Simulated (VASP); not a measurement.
# Cs (P6_3/mmc) in VASP: notebook, part 2 of 2

VASP 6.6.1. Earlier steps stand in the parts before.

### 4 Single point, BLYP (134.80 Å³/atom)

This run uses another cell than the first one, of 134.80 Å³/atom.

INCAR reads:

```
SYSTEM = Cs
AGGAC = 1.0
AGGAX = 1.0
ALDAC = 0.0
ALDAX = 1.0
ALGO = Normal
EDIFF = 1E-7
ENCUT = 520
GGA = B5
ISIF = 2
ISMEAR = -1
LASPH = .TRUE.
LCHARG = .TRUE.
LELF = .TRUE.
LREAL = .FALSE.
LVHAR = .TRUE.
LWAVE = .FALSE.
NBANDS = 26
NELM = 60
PREC = Accurate
SIGMA = 0.1
```

KPOINTS reads:

```
k-points
0
G
  8 8 2
  0 0 0
```

POSCAR reads:

```
Cs
1.0
    5.7501240088      0.0000000000      0.0000000000
   -2.8750620044      4.9797534666      0.0000000000
    0.0000000000      0.0000000000     18.8312781766
Cs
4
Direct
    1.0000000000      0.0000000000      0.0000000000
    0.0000000000      0.0000000000      0.5000000000
    0.3333333333      0.6666666667      0.2500000000
    0.6666666667      0.3333333333      0.7500000000
```

Potentials or basis: VASP PAW PBE potentials, release 64 (Cs_sv).

Run with:

```
> cat potpaw_PBE.64/Cs_sv/POTCAR > POTCAR
> mpirun -np 1 vasp_std > vasp.out
```

OUTCAR:

```text
SYSTEM = Cs
   EDIFF = 1E-7
   ENCUT = 520
   GGA = B5
   ISIF = 2
   ISMEAR = -1
   LASPH = .TRUE.
   LREAL = .FALSE.
   NELM = 60
   PREC = Accurate

 ion  position               nearest neighbor table
   1  0.000  0.000  0.000-
   2  0.000  0.000  0.500-
   3  0.333  0.667  0.250-
   4  0.667  0.333  0.750-

  LATTYP: Found a hexagonal cell.
 ALAT       =     5.7501240088
 C/A-ratio  =     3.2749342706

  Lattice vectors:

 A1 = (   5.7501240088,   0.0000000000,   0.0000000000)
 A2 = (  -2.8750620044,   4.9797534666,   0.0000000000)
 A3 = (   0.0000000000,   0.0000000000,  18.8312781766)

Analysis of symmetry for initial positions (statically):
=====================================================================
 Subroutine PRICEL returns:
 Original cell was already a primitive cell.

 Routine SETGRP: Setting up the symmetry group for a
 hexagonal supercell.

 Subroutine GETGRP returns: Found 24 space group operations
 (whereof 12 operations were pure point group operations)
 out of a pool of 24 trial point group operations.

The static configuration has the point symmetry D_3d.
 The point group associated with its full space group is D_6h.

Analysis of symmetry for dynamics (positions and initial velocities):
=====================================================================
 Subroutine PRICEL returns:
 Original cell was already a primitive cell.

 Routine SETGRP: Setting up the symmetry group for a
 hexagonal supercell.

 Subroutine GETGRP returns: Found 24 space group operations
 (whereof 12 operations were pure point group operations)
 out of a pool of 24 trial point group operations.

The dynamic configuration has the point symmetry D_3d.
 The point group associated with its full space group is D_6h.

 Subroutine INISYM returns: Found 24 space group operations
 (whereof 12 operations are pure point group operations),
 and found     1 'primitive' translations

----------------------------------------------------------------------------------------

                                     Primitive cell

  volume of cell :     539.2186

  direct lattice vectors                    reciprocal lattice vectors
     5.750124009  0.000000000  0.000000000     0.173909293  0.100406577  0.000000000
    -2.875062004  4.979753467  0.000000000     0.000000000  0.200813154  0.000000000
     0.000000000  0.000000000 18.831278177     0.000000000  0.000000000  0.053103140

  length of vectors
     5.750124009  5.750124009 18.831278177     0.200813154  0.200813154  0.053103140

  position of ions in fractional coordinates (direct lattice)
     0.000000000  0.000000000  0.000000000
     0.000000000  0.000000000  0.500000000
     0.333333333  0.666666667  0.250000000
     0.666666667  0.333333333  0.750000000

  ion indices of the primitive-cell ions
   primitive index   ion index
                 1           1
                 2           2
                 3           3
                 4           4

----------------------------------------------------------------------------------------

 KPOINTS: k-points

Automatic generation of k-mesh.
 Grid dimensions read from file:
 generate k-points for:    8    8    2

 Generating k-lattice:

  Cartesian coordinates                     Fractional coordinates (reciprocal lattice)
     0.021738662  0.012550822  0.000000000     0.125000000  0.000000000  0.000000000
     0.000000000  0.025101644  0.000000000     0.000000000  0.125000000  0.000000000
     0.000000000  0.000000000  0.026551570     0.000000000  0.000000000  0.500000000

  Length of vectors
     0.025101644  0.025101644  0.026551570

  Shift w.r.t. Gamma in fractional coordinates (k-lattice)
     0.000000000  0.000000000  0.000000000

 Subroutine IBZKPT returns following result:
 ===========================================

 Found     20 irreducible k-points:

 Following reciprocal coordinates:
            Coordinates               Weight
  0.000000  0.000000  0.000000      1.000000
  0.125000 -0.000000  0.000000      6.000000
  0.250000 -0.000000  0.000000      6.000000
  0.375000  0.000000  0.000000      6.000000
  0.500000 -0.000000  0.000000      3.000000
  0.125000  0.125000  0.000000      6.000000
[... 12 lines left out ...]
  0.250000  0.250000  0.500000      6.000000
  0.375000  0.250000  0.500000      6.000000
   k-points           NKPTS =     20   k-points in BZ     NKDIM =     20   number of bands    NBANDS=     26
   number of dos      NEDOS =    301   number of ions     NIONS =      4
   total plane-waves  NPLWV = 322560
   dimension x,y,z NGX =    48 NGY =   48 NGZ =  140
   dimension x,y,z NGXF=    96 NGYF=   96 NGZF=  280
   ions per type =               4
   NGX,Y,Z   is equivalent  to a cutoff of  13.88, 13.88, 12.36 a.u.
   NGXF,Y,Z  is equivalent  to a cutoff of  27.76, 27.76, 24.72 a.u.
 SYSTEM =  Cs
   PREC   = accura    normal or accurate (medium, high low for compatibility)
   ISTART =      0    job   : 0-new  1-cont  2-samecut
   ICHARG =      2    charge: 1-file 2-atom 10-const
   ISPIN  =      1    spin polarized calculation?
   LNONCOLLINEAR =      F non collinear calculations
   LSORBIT =      F    spin-orbit coupling
   LASPH  =      T    aspherical Exc in radial PAW
   ENCUT  =  520.0 eV  38.22 Ry    6.18 a.u.  10.69 10.69 35.01*2*pi/ulx,y,z
   NELM   =     60;   NELMIN=  2; NELMDL= -5     # of ELM steps
   EDIFF  = 0.1E-06   stopping-criterion for ELM
   LREAL  =      F    real-space projection
   EDIFFG = 0.1E-05   stopping-criterion for IOM
   NSW    =      0    number of steps for IOM
   IBRION =     -1    ionic relax: 0-MD 1-quasi-New 2-CG
   NFREE  =      0    steps in history (QN), initial steepest desc. (CG)
   ISIF   =      2    stress and relaxation
   ISYM   =      2    0-nonsym 1-usesym 2-fastsym
   POTIM  = 0.5000    time-step for ionic-motion
   TEBEG  =    0.0;   TEEND  =   0.0 temperature during run
   PSTRESS=    0.0 pullay stress
   NELECT =      36.0000    total number of electrons
   NUPDOWN=      -1.0000    fix difference up-down
   EMIN   =  10.00;   EMAX   =-10.00  energy-range for DOS
   EFERMI =   0.00;   METHOD = LEGACY
   ISMEAR =    -1;   SIGMA  =   0.10  broadening in eV -4-tet -1-fermi 0-gaus
   EFERMI_NEDOS =   21; number of points for ismear=-14 and -15
   IALGO  =     38    algorithm
   IMIX   =      4    mixing-type and parameters
     AMIX     =   0.40;   BMIX     =  1.00
     AMIX_MAG =   1.60;   BMIX_MAG =  1.00
  volume/ion in A,a.u.               =     134.80       909.71
  Fermi-wavevector in a.u.,A,eV,Ry     =   0.664131  1.255026  6.001130  0.441071
  Thomas-Fermi vector in A             =   1.737724
   LORBIT       =      0    0 simple, 1 ext, 2 COOP (PROOUT), +10 PAW based schemes
   GGA     = B5    functional components
   LHFCALC =     F    Hartree Fock is set to
   AEXX    =    0.0000 exact exchange contribution
   IVDW    =     0    specifies the selected vdW correction
   LEPSILON=     F    determine dielectric tensor
   LRPA    =     F    only Hartree local field effects (RPA)
 non-spin polarized calculation
  energy-cutoff  :      520.00
  volume of cell :      539.22
 maximum number of plane-waves:     14554
 NGX is ok and might be reduce to    48

 number of electron      36.0000009 magnetization

 Free energy of the ion-electron system (eV)
  ---------------------------------------------------
  ext. energy  EPLUGINS =         0.00000000
  ---------------------------------------------------
  free energy    TOTEN  =        -2.16931418 eV

  energy without entropy =       -2.00145391  energy(sigma->0) =       -2.08538404

 E-fermi :   0.5001     XC(G=0):  -4.6023

 val. band max:        0.4685166131   @ k =   0.3750   0.1250   0.5000
 cond. band min:       0.5182388347   @ k =   0.2500  -0.0000   0.5000
 fundamental gap:      0.0497222216
 Fermi energy:         0.5000562973

 k-point     1 :       0.0000    0.0000    0.0000
  band No.  band energies     occupation
      1     -23.5176      2.00000
      2     -23.5165      2.00000
      3     -23.5159      2.00000
      4     -23.5148      2.00000
      5     -10.3997      2.00000
      6     -10.3622      2.00000
[... 18 lines left out ...]
     25       2.6228      0.00000
     26       2.6531      0.00000
[... 528 lines left out ...]
      4     -23.5138      2.00000
      5     -10.3859      2.00000
      6     -10.3859      2.00000
[... 18 lines left out ...]
     25       1.7324      0.00001
     26       1.7324      0.00001

------------------------ aborting loop because EDIFF is reached ----------------------------------------

  FORCE on cell =-STRESS in cart. coord.  units (eV):
  Direction    XX          YY          ZZ          XY          YZ          ZX
  --------------------------------------------------------------------------------------
  -------------------------------------------------------------------------------------
  Total       -0.3235991     -0.3235991     -0.3711031      0.0000000      0.0000000      0.0000000
  in kB       -0.9615082     -0.9615082     -1.1026567      0.0000000      0.0000000      0.0000000
  external PRESSURE =      -1.0085577 kB  Pullay stress =       0.0000000 kB

 VOLUME and BASIS-vectors are now :
 -----------------------------------------------------------------------------
  energy-cutoff  :      520.00
  volume of cell :      539.22
      direct lattice vectors                 reciprocal lattice vectors
     5.750124009  0.000000000  0.000000000     0.173909293  0.100406577  0.000000000
    -2.875062004  4.979753467  0.000000000     0.000000000  0.200813154  0.000000000
     0.000000000  0.000000000 18.831278177     0.000000000  0.000000000  0.053103140

 POSITION                                       TOTAL-FORCE (eV/Angst)
 -----------------------------------------------------------------------------------
      0.00000      0.00000      0.00000        -0.000000      0.000000     -0.000000
      0.00000      0.00000      9.41564        -0.000000      0.000000     -0.000000
     -0.00000      3.31984      4.70782        -0.000000      0.000000      0.000000
      2.87506      1.65992     14.12346         0.000000     -0.000000      0.000000
 -----------------------------------------------------------------------------------
    total drift:                                0.000000     -0.000000     -0.000000

  FREE ENERGIE OF THE ION-ELECTRON SYSTEM (eV)
  ---------------------------------------------------
  free  energy   TOTEN  =        -2.1693141779 eV

  energy  without entropy=       -2.0014539054  energy(sigma->0) =       -2.08538404
```

OSZICAR:

```text
N       E                     dE             d eps       ncg     rms          rms(c)
DAV:   1     0.290544676921E+03    0.29054E+03   -0.11374E+04  1048   0.989E+02
DAV:   2     0.455315132846E+02   -0.24501E+03   -0.23961E+03  1508   0.178E+02
DAV:   3    -0.812938364589E+00   -0.46344E+02   -0.46072E+02  1320   0.781E+01
DAV:   4    -0.216948401542E+01   -0.13565E+01   -0.13553E+01  1352   0.164E+01
DAV:   5    -0.218158526555E+01   -0.12101E-01   -0.12099E-01  1388   0.160E+00    0.465E-01
DAV:   6    -0.217116446616E+01    0.10421E-01   -0.16972E-02  1344   0.493E-01    0.242E-01
DAV:   7    -0.216821569272E+01    0.29488E-02   -0.12683E-02  1338   0.392E-01    0.860E-02
DAV:   8    -0.216890520884E+01   -0.68952E-03   -0.17810E-03  1256   0.107E-01    0.233E-02
DAV:   9    -0.216913523528E+01   -0.23003E-03   -0.29129E-04  1330   0.374E-02    0.124E-02
DAV:  10    -0.216928983996E+01   -0.15460E-03   -0.52246E-04  1166   0.417E-02    0.557E-03
DAV:  11    -0.216930953304E+01   -0.19693E-04   -0.11570E-04  1312   0.226E-02    0.397E-03
DAV:  12    -0.216931253310E+01   -0.30001E-05   -0.15209E-05  1270   0.851E-03    0.171E-03
DAV:  13    -0.216931369434E+01   -0.11612E-05   -0.40382E-06  1224   0.503E-03    0.413E-04
DAV:  14    -0.216931420858E+01   -0.51425E-06   -0.82750E-07   956   0.202E-03    0.452E-04
DAV:  15    -0.216931417792E+01    0.30661E-07   -0.13323E-07   912   0.929E-04
   1 F= -.21693142E+01 E0= -.20853840E+01  d E =-.167860E+00
```

It took 4 min on 1 thread of Intel Xeon 6975P-C (Granite Rapids), shared host; peak memory 0.74 GiB.

Results:

* Free energy: -2.1693 eV
* Pressure: -0.1 GPa
* Band gap on the k mesh: zero (bands 18 and 19 overlap by 1.45 eV)

Levels at points of the mesh, in eV from the Fermi level:
| k point | band 16 | band 17 | band 18 | band 19 | band 20 | band 21 |
| --- | --- | --- | --- | --- | --- | --- |
| (0.00, 0.00, 0.00) | -10.82 | -1.49 | -0.96 | -0.96 | -0.05 | 0.81 |
| (0.50, 0.00, 0.00) | -10.83 | -0.04 | 0.20 | 0.21 | 0.41 | 0.85 |
| (0.00, 0.00, 0.50) | -10.82 | -1.35 | -1.35 | -0.42 | -0.42 | 1.09 |
| (0.50, 0.00, 0.50) | -10.84 | 0.03 | 0.03 | 0.36 | 0.36 | 0.87 |

Caveat: the PAW data sets were made with another functional, which shifts forces and pressure a little; spin-orbit coupling is left out, which moves the levels of the heavy elements.

### 5 Single point, BLYP (139.80 Å³/atom)

This run uses another cell than the first one, of 139.80 Å³/atom.

INCAR reads:

```
SYSTEM = Cs
PREC     = Accurate       ! precision mode
ENCUT    = 520            ! plane-wave cutoff, eV
EDIFF    = 1E-6           ! SCF threshold, eV
ISMEAR   = -1             ! smearing method
SIGMA    = 0.1            ! smearing width, eV
LREAL    = .False.        ! projectors in reciprocal space
LASPH    = .True.         ! aspherical terms in the spheres
NELM     = 60             ! most SCF steps
ALGO     = Normal         ! electronic algorithm
ISIF     = 2              ! what is computed and relaxed
LWAVE    = .False.        ! write WAVECAR
LCHARG   = .False.        ! write CHGCAR
GGA      = B5             ! functional
ALDAX    = 1.0          
AGGAX    = 1.0          
AGGAC    = 1.0          
ALDAC    = 0.0          
NBANDS   = 26             ! bands
```

KPOINTS reads:

```
Automatic mesh
0
Gamma
  8 8 2
  0 0 0
```

POSCAR reads:

```
Cs
1.0
    5.8202543841      0.0000000000      0.0000000000
   -2.9101271920      5.0404881531      0.0000000000
    0.0000000000      0.0000000000     19.0609505458
Cs
4
Direct
    1.0000000000      0.0000000000      0.0000000000
    0.0000000000      0.0000000000      0.5000000000
    0.3333333333      0.6666666667      0.2500000000
    0.6666666667      0.3333333333      0.7500000000
```

Run with:

```
> cat potpaw_PBE.64/Cs_sv/POTCAR > POTCAR
> mpirun -np 1 vasp_std > vasp.out
```

Run time: 3.8 min. Hardware: 1 thread of Intel Xeon 6975P-C (Granite Rapids), shared host; peak memory 0.74 GiB.

The run converged. Its results:

* Free energy: -2.1552 eV
* Pressure: -0.1 GPa
* Band gap on the k mesh: zero (bands 18 and 19 overlap by 1.42 eV)

Levels at points of the mesh, in eV from the Fermi level:
```
           k point  band 15  band 16  band 17  band 18  band 19  band 20  band 21  band 22
(0.00, 0.00, 0.00)   -10.84   -10.84    -1.46    -0.94    -0.94    -0.05     0.79     1.52
(0.50, 0.00, 0.00)   -10.86   -10.85    -0.04     0.21     0.21     0.41     0.84     0.87
(0.00, 0.00, 0.50)   -10.85   -10.85    -1.32    -1.32    -0.41    -0.41     1.08     1.08
(0.50, 0.00, 0.50)   -10.86   -10.86     0.03     0.03     0.36     0.36     0.86     0.86
```

Caveat: the PAW data sets were made with another functional, which shifts forces and pressure a little; spin-orbit coupling is left out, which moves the levels of the heavy elements.

### 6 Summary

| cell | gap on the mesh (eV) | pressure (GPa) |
| --- | --- | --- |
| a = 5.604, b = 5.604, c = 18.354 Å, angles 90.0, 90.0, 120.0°, 4 atoms | none | 0.0 |
| a = 5.678, b = 5.678, c = 18.596 Å, angles 90.0, 90.0, 120.0°, 4 atoms | none | -0.1 |
| a = 5.750, b = 5.750, c = 18.831 Å, angles 90.0, 90.0, 120.0°, 4 atoms | none | -0.1 |
| a = 5.820, b = 5.820, c = 19.061 Å, angles 90.0, 90.0, 120.0°, 4 atoms | none | -0.1 |

Alike in all rows: task single point; level BLYP; potentials or basis VASP PAW PBE potentials, release 64 (Cs_sv); no spin polarisation; k mesh 8 × 8 × 2; cutoff (eV) 520; smearing fermi-dirac 0.1 eV.

Caveats: the PAW data sets were made with another functional, which shifts forces and pressure a little; spin-orbit coupling is left out, which moves the levels of the heavy elements.

Total energies depend on the potentials used, so only differences within one code and one set of settings carry meaning.

The gap in the log of VASP goes by the Fermi energy; the results here count the filled bands.